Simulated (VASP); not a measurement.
Set up this calculation in VASP 6.6.1, as the native input.

- Task: single point
- Functional: LDA
- Potentials or basis: VASP PAW LDA potentials, release 64 (Ti_sv, Ge_d)
- Cutoff: 500 eV
- k mesh: 10 × 10 × 10
- Occupations: gaussian, width 0.1 eV
- Spin: no spin polarisation
- Dipole correction: no
- Further INCAR settings: ALGO = Normal; EDIFF = 1e-06; NBANDS = 49

The structure of TiGe2 lies in POSCAR:

```
TiGe2
1.0
    0.0000000000      4.0730319259      4.2263951761
    2.3908210187      0.0000000000      4.2263951761
    2.3908210187      4.0730319259      0.0000000000
Ti Ge
2 4
Direct
    0.7500000000      0.7500000000      0.7500000000
    0.5000000000      0.5000000000      0.5000000000
    0.0821583721      0.4178416279      0.0821583721
    0.1678416279      0.8321583721      0.1678416279
    0.8321583721      0.1678416279      0.8321583721
    0.4178416279      0.0821583721      0.4178416279
```

The input as run:

INCAR

```
SYSTEM = TiGe2
PREC = Accurate
ENCUT = 500
EDIFF = 1E-6
ISMEAR = 0
SIGMA = 0.1
LREAL = .FALSE.
LASPH = .TRUE.
NELM = 120
ALGO = Normal
ISIF = 2
LWAVE = .FALSE.
LCHARG = .FALSE.
NBANDS = 49
GGA_COMPAT = .FALSE.
```

KPOINTS

```
regular mesh
0
G
  10 10 10
  0 0 0
```

Potentials or basis: VASP PAW LDA potentials, release 64 (Ti_sv, Ge_d).

Run with:

```console
$ cat potpaw_LDA.64/Ti_sv/POTCAR potpaw_LDA.64/Ge_d/POTCAR > POTCAR
$ mpirun -np 1 vasp_std > vasp.out
```

Results of the run:

The pressure is 15.7 GPa. The largest force is 0.008 eV/Å and the band gap on the k mesh is zero (bands 40 and 41 overlap by 2.00 eV).

Caveat: the cell stands under pressure.

It took 17 min on 1 thread of Oxide Virtual Turin-like Processor, on a shared host, peak memory 0.53 GiB.
